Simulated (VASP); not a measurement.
Input of a VASP 6.6.1 run:

INCAR

```
ALGO = Normal ; EDIFF = 1E-7
ENCUT = 520 ; GGA = PE
ISIF = 2 ; ISMEAR = 0
LASPH = T ; LCHARG = F
LREAL = F ; LWAVE = F
NBANDS = 24 ; NELM = 100
PREC = Accurate ; SIGMA = 0.1
```

Contents of KPOINTS:

```
k-points
0
Gamma
  6 6 6
```

Contents of POSCAR:

```
GaSb4
1.0
   -2.4935995900      2.4935995900      4.8825292300
    2.4935995900     -2.4935995900      4.8825292300
    2.4935995900      2.4935995900     -4.8825292300
Ga Sb
1 4
Direct
    0.0000000000      0.0000000000      0.0000000000
    0.2370000000      0.2370000000      0.0000000000
    0.7630000000      0.7630000000      0.0000000000
    0.5000000000      0.0000000000      0.5000000000
    0.0000000000      0.5000000000      0.5000000000
```

Potentials or basis: VASP PAW PBE potentials, release 64 (Ga_d, Sb).

The run is started by

```sh
$ cat potpaw_PBE.64/Ga_d/POTCAR potpaw_PBE.64/Sb/POTCAR > POTCAR
$ mpirun -np 1 vasp_std > vasp.out
```

Question: Predict the largest force.

Answer: 4.632 eV/Å.

Question: What does it give for the pressure?

Answer: 19.7 GPa.

Question: Predict the band gap on the k mesh.

Answer: Zero (an odd number of electrons rules out a gap without spin polarisation).

Forces on the atoms (eV/Å):
```
Ga   0.000  0.000  0.000
Sb   0.000  0.000  4.632
Sb   0.000  0.000 -4.632
Sb   0.000  0.000  0.000
Sb   0.000  0.000  0.000
```

Caveat: the stress differs along the axes, from 17 to 26 GPa; spin-orbit coupling is left out, which moves the levels of the heavy elements; an odd number of electrons without spin polarisation forces a metal; a magnetic or distorted state may lie lower.

Cost: the PBE single point behind this (5 atoms in its input) took 71 s on one MPI rank of Intel Xeon 6975P-C (Granite Rapids). The host was shared, so the time is rough.
